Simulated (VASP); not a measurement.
# H2C49O in VASP: single point with PBE+D3(BJ)

Aim: the single point of H2C49O with PBE+D3(BJ).

Program: VASP 6.6.1. These are calculated values, not measurements. Logs are shortened: lines on timing, memory, paths and dates and some standing lists are left out, and cuts for length are marked.

## (1) The cell of the first run

The cell holds a slab with vacuum, 52 atoms: a = 5.030 Å, b = 7.114 Å, c = 26.049 Å, α = 90.00°, β = 90.00°, γ = 90.00°.

## (2) Single point, PBE+D3(BJ)

INCAR reads:

```
ALGO = Normal ; DIPOL = 0.5 0.5 0.441
EDIFF = 1E-7 ; ENCUT = 520
GGA = PE ; IDIPOL = 3
ISIF = 2 ; ISMEAR = 0
IVDW = 12 ; LASPH = T
LCHARG = F ; LDIPOL = T
LREAL = Auto ; LWAVE = F
NBANDS = 134 ; NELM = 80
PREC = Accurate ; SIGMA = 0.05
```

KPOINTS reads:

```
k-points
0
Gamma
  3 2 1
```

POSCAR reads:

```
H2C49O
1.0
    5.0301999808      0.0000000000      0.0000000000
    0.0000000000      7.1137770343      0.0000000000
    0.0000000000      0.0000000000     26.0494499760
C O H
49 1 2
Direct
    0.2500000000      0.5000000000      0.3071082118
    0.2500000000      0.0000000000      0.3071082118
    0.7500000000      0.5000000000      0.3071082118
    0.7500000000      0.0000000000      0.3071082118
    0.5000000000      0.6250000000      0.3071082118
    0.5000000000      0.1250000000      0.3071082118
    0.0000000000      0.6250000000      0.3071082118
    0.0000000000      0.1250000000      0.3071082118
    0.5000000000      0.7500000000      0.3553837031
    0.5000000000      0.2500000000      0.3553837031
    0.0000000000      0.7500000000      0.3553837031
    0.0000000000      0.2500000000      0.3553837031
    0.7500000000      0.8750000000      0.3553837031
    0.7500000000      0.3750000000      0.3553837031
    0.2500000000      0.8750000000      0.3553837031
    0.2500000000      0.3750000000      0.3553837031
    0.7500000000      0.0000000000      0.4036591944
    0.7500000000      0.5000000000      0.4036591944
    0.2500000000      0.0000000000      0.4036591944
    0.2500000000      0.5000000000      0.4036591944
    0.0000000000      0.1250000000      0.4036591944
    0.0000000000      0.6250000000      0.4036591944
    0.5000000000      0.1250000000      0.4036591944
    0.5000000000      0.6250000000      0.4036591944
   -0.0002241985      0.2509536525      0.4519792506
    0.0009102402      0.7499171312      0.4518548054
    0.4995698168      0.2503221347      0.4518116434
    0.4997950994      0.7505840140      0.4515693989
    0.2491565541      0.3750252113      0.4518428343
    0.2500035065      0.8743178416      0.4519510320
    0.7500690612      0.3746174392      0.4516219827
    0.7507582568      0.8745131743      0.4518829974
    0.2527795362      0.5021966690      0.5016441135
    0.2499439488      0.0050434350      0.5022413665
    0.7483296628      0.5023200562      0.5009001734
    0.7491881583      0.0005724646      0.4998679558
    0.5008679138      0.6223724507      0.5007510257
    0.5010299791      0.1236858040      0.4996903381
   -0.0027890319      0.6226120394      0.5017247739
   -0.0000331422      0.1208266083      0.5022586878
    0.4925467105      0.7588453884      0.5434134039
    0.5078141616      0.2503410181      0.5483600958
   -0.0042320223      0.7630980953      0.5441920093
    0.0052236909      0.2704090259      0.5439942161
    0.7406180263      0.8729610495      0.5491448842
    0.7568064238      0.3673292102      0.5442685303
    0.2451292039      0.8564377807      0.5439568429
    0.2544033490      0.3629660720      0.5443880366
   -0.2817327321      1.0011236672      0.5968002400
   -0.4964998952      1.1324472038      0.5930459104
   -0.0916874717      1.0761329857      0.6030849492
   -0.3248952394      0.9154237021      0.6307345489
```

Potentials or basis: VASP PAW PBE potentials, release 64 (C, O, H).

The run is started by

```console
cat potpaw_PBE.64/C/POTCAR potpaw_PBE.64/O/POTCAR potpaw_PBE.64/H/POTCAR > POTCAR
mpirun -np 1 vasp_std > vasp.out
```

OUTCAR:

```text
EDIFF = 1E-7
   ENCUT = 520
   GGA = PE
   ISIF = 2
   ISMEAR = 0
   IVDW = 12
   LASPH = T
   LREAL = Auto
   NELM = 80
   PREC = Accurate
 IVDW          = 12

 ion  position               nearest neighbor table
   1  0.250  0.500  0.307-   5 1.54   7 1.54  16 1.54
   2  0.250  0.000  0.307-   6 1.54   8 1.54  15 1.54
   3  0.750  0.500  0.307-   5 1.54   7 1.54  14 1.54
   4  0.750  0.000  0.307-   6 1.54   8 1.54  13 1.54
   5  0.500  0.625  0.307-   1 1.54   3 1.54   9 1.54
   6  0.500  0.125  0.307-   2 1.54   4 1.54  10 1.54
   7  0.000  0.625  0.307-   1 1.54   3 1.54  11 1.54
   8  0.000  0.125  0.307-   2 1.54   4 1.54  12 1.54
   9  0.500  0.750  0.355-  13 1.54  15 1.54  24 1.54   5 1.54
  10  0.500  0.250  0.355-  14 1.54  16 1.54  23 1.54   6 1.54
  11  0.000  0.750  0.355-  13 1.54  15 1.54  22 1.54   7 1.54
  12  0.000  0.250  0.355-  14 1.54  16 1.54  21 1.54   8 1.54
  13  0.750  0.875  0.355-   9 1.54  11 1.54  17 1.54   4 1.54
  14  0.750  0.375  0.355-  10 1.54  12 1.54  18 1.54   3 1.54
[... 24 lines left out ...]
  39  0.997  0.623  0.502-  43 1.49  35 1.52  33 1.54  26 1.58
  40  1.000  0.121  0.502-  34 1.50  44 1.52  36 1.53  25 1.60
  41  0.493  0.759  0.543-  47 1.43  37 1.48  45 1.50
  42  0.508  0.250  0.548-  50 1.43  46 1.51  48 1.51  38 1.56
  43  0.996  0.763  0.544-  47 1.42  39 1.49  45 1.51
  44  0.005  0.270  0.544-  48 1.42  46 1.43  40 1.52
  45  0.741  0.873  0.549-  41 1.50  43 1.51  49 1.54  36 1.57
  46  0.757  0.367  0.544-  44 1.43  35 1.48  42 1.51
  47  0.245  0.856  0.544-  43 1.42  41 1.43  34 1.52
  48  0.254  0.363  0.544-  44 1.42  33 1.49  42 1.51
  49  0.718  0.001  0.597-  52 1.10  51 1.11  50 1.43  45 1.54
  50  0.504  0.132  0.593-  49 1.43  42 1.43
  51  0.908  0.076  0.603-  49 1.11
  52  0.675  0.915  0.631-  49 1.10

  LATTYP: Found a simple orthorhombic cell.
 ALAT       =     5.0301999808
 B/A-ratio  =     1.4142135624
 C/A-ratio  =     5.1786112034

  Lattice vectors:

 A1 = (   5.0301999808,   0.0000000000,   0.0000000000)
 A2 = (   0.0000000000,   7.1137770343,   0.0000000000)
 A3 = (   0.0000000000,   0.0000000000,  26.0494499760)

Analysis of symmetry for initial positions (statically):
=====================================================================
 Subroutine PRICEL returns:
 Original cell was already a primitive cell.

 Routine SETGRP: Setting up the symmetry group for a
 simple orthorhombic supercell.

 Subroutine GETGRP returns: Found  1 space group operations
 (whereof  1 operations were pure point group operations)
 out of a pool of  8 trial point group operations.

The static configuration has the point symmetry C_1 .

Analysis of symmetry for dynamics (positions and initial velocities):
=====================================================================
 Subroutine PRICEL returns:
 Original cell was already a primitive cell.

 Routine SETGRP: Setting up the symmetry group for a
 simple orthorhombic supercell.

 Subroutine GETGRP returns: Found  1 space group operations
 (whereof  1 operations were pure point group operations)
 out of a pool of  8 trial point group operations.

The dynamic configuration has the point symmetry C_1 .

 Subroutine INISYM returns: Found  1 space group operations
 (whereof  1 operations are pure point group operations),
 and found     1 'primitive' translations

----------------------------------------------------------------------------------------

                                     Primitive cell

  volume of cell :     932.1463

  direct lattice vectors                    reciprocal lattice vectors
     5.030199981  0.000000000  0.000000000     0.198799253  0.000000000  0.000000000
     0.000000000  7.113777034  0.000000000     0.000000000  0.140572300  0.000000000
     0.000000000  0.000000000 26.049449976     0.000000000  0.000000000  0.038388526

  length of vectors
     5.030199981  7.113777034 26.049449976     0.198799253  0.140572300  0.038388526

  position of ions in fractional coordinates (direct lattice)
     0.250000000  0.500000000  0.307108212
     0.250000000  0.000000000  0.307108212
     0.750000000  0.500000000  0.307108212
     0.750000000  0.000000000  0.307108212
     0.500000000  0.625000000  0.307108212
     0.500000000  0.125000000  0.307108212
[... 44 lines left out ...]
     0.908312528  0.076132986  0.603084949
     0.675104761  0.915423702  0.630734549

  ion indices of the primitive-cell ions
   primitive index   ion index
                 1           1
                 2           2
                 3           3
                 4           4
                 5           5
                 6           6
[... 44 lines left out ...]
                51          51
                52          52

----------------------------------------------------------------------------------------

 KPOINTS: k-points

Automatic generation of k-mesh.
 Grid dimensions read from file:
 generate k-points for:    3    2    1

 Generating k-lattice:

  Cartesian coordinates                     Fractional coordinates (reciprocal lattice)
     0.066266418  0.000000000  0.000000000     0.333333333  0.000000000  0.000000000
     0.000000000  0.070286150  0.000000000     0.000000000  0.500000000  0.000000000
     0.000000000  0.000000000  0.038388526     0.000000000  0.000000000  1.000000000

  Length of vectors
     0.066266418  0.070286150  0.038388526

  Shift w.r.t. Gamma in fractional coordinates (k-lattice)
     0.000000000  0.000000000  0.000000000

 Subroutine IBZKPT returns following result:
 ===========================================

 Found      4 irreducible k-points:

 Following reciprocal coordinates:
            Coordinates               Weight
  0.000000  0.000000  0.000000      1.000000
  0.333333  0.000000  0.000000      2.000000
  0.000000  0.500000  0.000000      1.000000
  0.333333  0.500000  0.000000      2.000000
   k-points           NKPTS =      4   k-points in BZ     NKDIM =      4   number of bands    NBANDS=    134
   number of dos      NEDOS =    301   number of ions     NIONS =     52
   total plane-waves  NPLWV = 423360
   dimension x,y,z NGX =    40 NGY =   54 NGZ =  196
   dimension x,y,z NGXF=    80 NGYF=  108 NGZF=  392
   ions per type =              49   1   2
   NGX,Y,Z   is equivalent  to a cutoff of  13.22, 12.62, 12.51 a.u.
   NGXF,Y,Z  is equivalent  to a cutoff of  26.44, 25.24, 25.02 a.u.
 SYSTEM =  unknown system
   PREC   = accura    normal or accurate (medium, high low for compatibility)
   ISTART =      0    job   : 0-new  1-cont  2-samecut
   ICHARG =      2    charge: 1-file 2-atom 10-const
   ISPIN  =      1    spin polarized calculation?
   LNONCOLLINEAR =      F non collinear calculations
   LSORBIT =      F    spin-orbit coupling
   LASPH  =      T    aspherical Exc in radial PAW
   ENCUT  =  520.0 eV  38.22 Ry    6.18 a.u.   9.35 13.23 48.43*2*pi/ulx,y,z
   NELM   =     80;   NELMIN=  2; NELMDL= -5     # of ELM steps
   EDIFF  = 0.1E-06   stopping-criterion for ELM
   LREAL  =      T    real-space projection
   EDIFFG = 0.1E-05   stopping-criterion for IOM
   NSW    =      0    number of steps for IOM
   IBRION =     -1    ionic relax: 0-MD 1-quasi-New 2-CG
   NFREE  =      0    steps in history (QN), initial steepest desc. (CG)
   ISIF   =      2    stress and relaxation
   ISYM   =      2    0-nonsym 1-usesym 2-fastsym
   POTIM  = 0.5000    time-step for ionic-motion
   TEBEG  =    0.0;   TEEND  =   0.0 temperature during run
   PSTRESS=    0.0 pullay stress
   NELECT =     204.0000    total number of electrons
   NUPDOWN=      -1.0000    fix difference up-down
   EMIN   =  10.00;   EMAX   =-10.00  energy-range for DOS
   EFERMI =   0.00;   METHOD = LEGACY
   ISMEAR =     0;   SIGMA  =   0.05  broadening in eV -4-tet -1-fermi 0-gaus
   EFERMI_NEDOS =   21; number of points for ismear=-14 and -15
   IALGO  =     38    algorithm
   IMIX   =      4    mixing-type and parameters
     AMIX     =   0.40;   BMIX     =  1.00
     AMIX_MAG =   1.60;   BMIX_MAG =  1.00
  volume/ion in A,a.u.               =      17.93       120.97
  Fermi-wavevector in a.u.,A,eV,Ry     =   0.986560  1.864328 13.242561  0.973301
  Thomas-Fermi vector in A             =   2.117950
   LORBIT       =      0    0 simple, 1 ext, 2 COOP (PROOUT), +10 PAW based schemes
   GGA     = PE    functional components
   LHFCALC =     F    Hartree Fock is set to
   AEXX    =    0.0000 exact exchange contribution
   IVDW    =    12    specifies the selected vdW correction
   LEPSILON=     F    determine dielectric tensor
   LRPA    =     F    only Hartree local field effects (RPA)
 non-spin polarized calculation
 Gauss-broadening in eV      SIGMA  =   0.05
  energy-cutoff  :      520.00
  volume of cell :      932.15
 maximum number of plane-waves:     25130
 NGX is ok and might be reduce to    40

 dipolmoment           0.000000      0.000000      0.222055 electrons x Angstroem

 number of electron     204.0000014 magnetization

 dipolmoment           0.000000      0.000000     -0.256276 electrons x Angstroem

 Free energy of the ion-electron system (eV)
  ---------------------------------------------------
  ext. energy  EPLUGINS =         0.00000000
  ---------------------------------------------------
  free energy    TOTEN  =      -434.09046279 eV

  energy without entropy =     -434.06222199  energy(sigma->0) =     -434.07634239

 E-fermi :  -0.6278     XC(G=0):  -4.8543

 val. band max:       -0.6889715680   @ k =   0.0000   0.5000   0.0000
 cond. band min:      -0.6264860802   @ k =   0.0000   0.5000   0.0000
 fundamental gap:      0.0624854878
 Fermi energy:        -0.6278394525

 k-point     1 :       0.0000    0.0000    0.0000
  band No.  band energies     occupation
      1     -23.1617      2.00000
      2     -22.3877      2.00000
      3     -20.9813      2.00000
      4     -20.2909      2.00000
      5     -20.1289      2.00000
      6     -19.0146      2.00000
[... 106 lines left out ...]
    113       4.2173      0.00000
    114       4.3187      0.00000
[... 349 lines left out ...]
    113       5.0110      0.00000
    114       5.1067      0.00000
 [bands above 114 left out]

------------------------ aborting loop because EDIFF is reached ----------------------------------------

 vacuum level on the upper side and lower side of the slab       (xc-potential included)        -0.693         0.564

 Edisp (eV)   -7.86671

 E8    (eV) :    -2.3456

  FORCE on cell =-STRESS in cart. coord.  units (eV):
  Direction    XX          YY          ZZ          XY          YZ          ZX
  --------------------------------------------------------------------------------------
  -------------------------------------------------------------------------------------
  Total     -10.90609     3.25812    -8.44313     0.47240    -0.11389     0.03497
  in kB     -18.74543     5.60008   -14.51210     0.81197    -0.19576     0.06011
  external pressure =       -9.22 kB  Pullay stress =        0.00 kB

 VOLUME and BASIS-vectors are now :
 -----------------------------------------------------------------------------
  energy-cutoff  :      520.00
  volume of cell :      932.15
      direct lattice vectors                 reciprocal lattice vectors
     5.030199981  0.000000000  0.000000000     0.198799253  0.000000000  0.000000000
     0.000000000  7.113777034  0.000000000     0.000000000  0.140572300  0.000000000
     0.000000000  0.000000000 26.049449976     0.000000000  0.000000000  0.038388526

 POSITION                                       TOTAL-FORCE (eV/Angst)
 -----------------------------------------------------------------------------------
      1.25755      3.55689      8.00000         0.033617      4.509325      1.065623
      1.25755      0.00000      8.00000         0.098365      4.623132      0.972850
      3.77265      3.55689      8.00000         0.033312      4.422314      1.044363
      3.77265      0.00000      8.00000         0.114231      4.579562      0.944779
      2.51510      4.44611      8.00000        -0.033020     -4.418869      1.026511
      2.51510      0.88922      8.00000        -0.119039     -4.584842      0.954522
[... 44 lines left out ...]
      4.56899      0.54159     15.71003         0.015716      0.009696      0.003144
      3.39591      6.51212     16.43029        -0.010511     -0.015493      0.027417
 -----------------------------------------------------------------------------------
    total drift:                                0.033943     -0.008840      0.118592

  FREE ENERGIE OF THE ION-ELECTRON SYSTEM (eV)
  ---------------------------------------------------
  free  energy   TOTEN  =      -441.9571757660 eV

  energy  without entropy=     -441.9289349639  energy(sigma->0) =     -441.94305536

 vacuum level on the upper side and lower side of the slab         4.035         5.320
```

Wall time 19 min (1 thread of Intel Xeon 6975P-C (Granite Rapids), shared host); peak memory 0.98 GiB.

What came out:

```yaml
Free_energy: -441.9572 eV
Largest_force: 4.731 eV/Å
Band_gap_on_the_k_mesh: zero (filled and empty bands overlap)
Dispersion_energy_per_atom: -0.151 eV
```

Forces on the atoms (eV/Å):
```
C    0.034  4.509  1.066
C    0.098  4.623  0.973
C    0.033  4.422  1.044
C    0.114  4.580  0.945
C   -0.033 -4.419  1.027
C   -0.119 -4.585  0.955
C   -0.029 -4.506  1.046
C   -0.104 -4.625  0.991
C   -0.009  0.986 -1.152
C   -0.003  0.847 -1.034
C   -0.004  1.026 -1.136
C   -0.030  0.947 -1.109
C    0.005 -0.857 -1.023
C    0.008 -1.003 -1.151
C    0.022 -0.934 -1.106
C    0.005 -1.037 -1.159
C    0.060  0.363 -0.001
C    0.009  0.436  0.001
C   -0.034  0.482  0.254
C   -0.028  0.445  0.100
C    0.016 -0.467  0.283
C    0.037 -0.452  0.113
C   -0.044 -0.374 -0.047
C   -0.021 -0.414 -0.023
C   -0.004 -0.001  0.017
C    0.008 -0.007  0.010
C   -0.005  0.004  0.003
C   -0.001  0.004  0.000
C    0.003 -0.003 -0.004
C   -0.001  0.000  0.002
C   -0.002 -0.006 -0.002
C   -0.004 -0.005 -0.007
C   -0.004  0.011 -0.009
C    0.004 -0.001 -0.011
C   -0.002  0.013 -0.005
C    0.002 -0.008 -0.010
C    0.001 -0.015 -0.012
C   -0.003  0.009  0.003
C    0.000 -0.005 -0.012
C   -0.005  0.009 -0.014
C    0.022 -0.009  0.020
C   -0.015  0.052 -0.074
C   -0.018 -0.005  0.022
C    0.000 -0.022  0.020
C    0.001  0.010  0.003
C   -0.015  0.014  0.020
C    0.011  0.025  0.026
C    0.023  0.022  0.014
C    0.099 -0.085  0.028
O   -0.082  0.010  0.083
H    0.016  0.010  0.003
H   -0.011 -0.015  0.027
```

Caveat: the k points lie up to 0.44 Å⁻¹ apart.

The gap in the log of VASP goes by the Fermi energy; the results here count the filled bands.